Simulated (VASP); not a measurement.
Wanted: the native input for a VASP 6.6.1 run.

```
Task                   : single point
Functional             : PBE
Dispersion             : D3(BJ)
Potentials or basis    : VASP PAW PBE potentials, release 64 (Si)
Cutoff                 : 400 eV
k mesh                 : 2 × 2 × 2
Occupations            : gaussian, width 0.02 eV
Spin                   : no spin polarisation
Dipole correction      : no
Further INCAR settings : ALGO = Normal; EDIFF = 1e-06; NBANDS = 48
```

The structure of Si (a cell with a defect) lies in POSCAR:

```
Si
1.0
    0.0000000000      5.4300000000      5.4300000000
    5.4300000000      0.0000000000      5.4300000000
    5.4300000000      5.4300000000      0.0000000000
Si
17
Direct
   -0.0087199816     -0.0054275322      0.0169776243
    0.1018959484      0.1120513812      0.1623213628
    0.0218067219      0.0202877532      0.5232188766
    0.1469580110      0.1504615101      0.6496825046
   -0.0141172192      0.5020264273      0.0037120626
    0.1171725599      0.6232082873      0.1230077348
   -0.0080011971      0.5182293738      0.4944833333
    0.1088132597      0.6577447514      0.6124465930
    0.4996648250     -0.0101576427      0.0011075506
    0.6203611418      0.1189694291      0.1227668508
    0.5140194291     -0.0056503683      0.4935827808
    0.6615524862      0.1099478821      0.6034917127
    0.4889125230      0.4906244936     -0.0089219153
    0.6125965930      0.6163360037      0.1150783610
    0.5016929098      0.5012818600      0.4884884899
    0.6206122468      0.6231796501      0.6193715470
    0.2914745856      0.2870259669      0.7918729282
```

These files were run (other wordings do the same):

INCAR

```
  ALGO = Normal
  EDIFF = 1E-6
  ENCUT = 400
  GGA = PE
  GGA_COMPAT = F
  ISIF = 2
  ISMEAR = 0
  IVDW = 12
  LASPH = T
  LCHARG = T
  LELF = T
  LREAL = F
  LVHAR = T
  LWAVE = F
  NBANDS = 48
  NELM = 120
  PREC = Accurate
  SIGMA = 0.02
```

KPOINTS

```
k-points
0
Gamma
  2 2 2
```

Potentials or basis: VASP PAW PBE potentials, release 64 (Si).

The run is started by

```console
$ cat potpaw_PBE.64/Si/POTCAR > POTCAR
$ mpirun -np 1 vasp_std > vasp.out
```

Results of the run:

| Quantity | Value |
| --- | --- |
| Pressure | 1.6 GPa |
| Largest force | 0.047 eV/Å |
| Band gap on the k mesh | zero (bands 34 and 35 overlap by 0.08 eV) |
| Dispersion energy per atom | -0.332 eV |

Caveat: the k points lie up to 0.50 Å⁻¹ apart.

It took 110 s on 1 thread of Intel Xeon 8481C, on a shared host, peak memory 0.34 GiB.
